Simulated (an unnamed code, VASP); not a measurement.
## Two plane-wave programs on Y2Zr

```
Y Zr
1.0
     0.00000    3.24286    3.24286
     3.24286    0.00000    3.24286
     3.24286    3.24286    0.00000
Y Zr
2 1
Direct
  0.25000 0.25000 0.25000
  0.75000 0.75000 0.75000
  0.00000 0.00000 0.00000
```

Alike in both runs: task relaxation of cell and atoms; functional PBE; k mesh 4 × 4 × 4; occupations gaussian, width 0.1 eV; no spin polarisation.

```csv
,VASP,unnamed code
version,VASP 6.6.1,unnamed code
potentials or method,"VASP PAW PBE potentials, release 64 (Y_sv, Zr_sv)","scalar-relativistic, plane waves, PAW"
plane-wave cutoff (eV),600,420
valence electrons in the cell,34,34
```

|  | VASP | unnamed code | unnamed code less VASP |
| --- | --- | --- | --- |
| gap on the k mesh at the Fermi level, each at its own relaxed structure (eV) | none | none | - |
| relaxed volume (Å³/atom) | 34.02 | 34.08 | +0.054 |
| relaxed length of the cell vector where the two differ most in proportion (Å) | 5.246 | 5.249 | +0.0028 |

A gap of «none» marks a metal or a gap that the smearing closes.

The k mesh is coarse, so the values compare programs but aren't converged. Noted on VASP's run: the volume moved by over 15 %.

Time and hardware:

- unnamed code: 7.4 s of wall time on 1 thread of an Arm Neoverse V1, started by `dft run input.yaml --threads 1 --pin off --max-ram 2560MiB --backend cpu --events-out ev --progress --plain --runs-dir out`.

Each run was timed once on a host shared with other jobs, which can slow it. The unnamed code's time covers its whole relaxation, of 6 steps. The unnamed code was a development build.
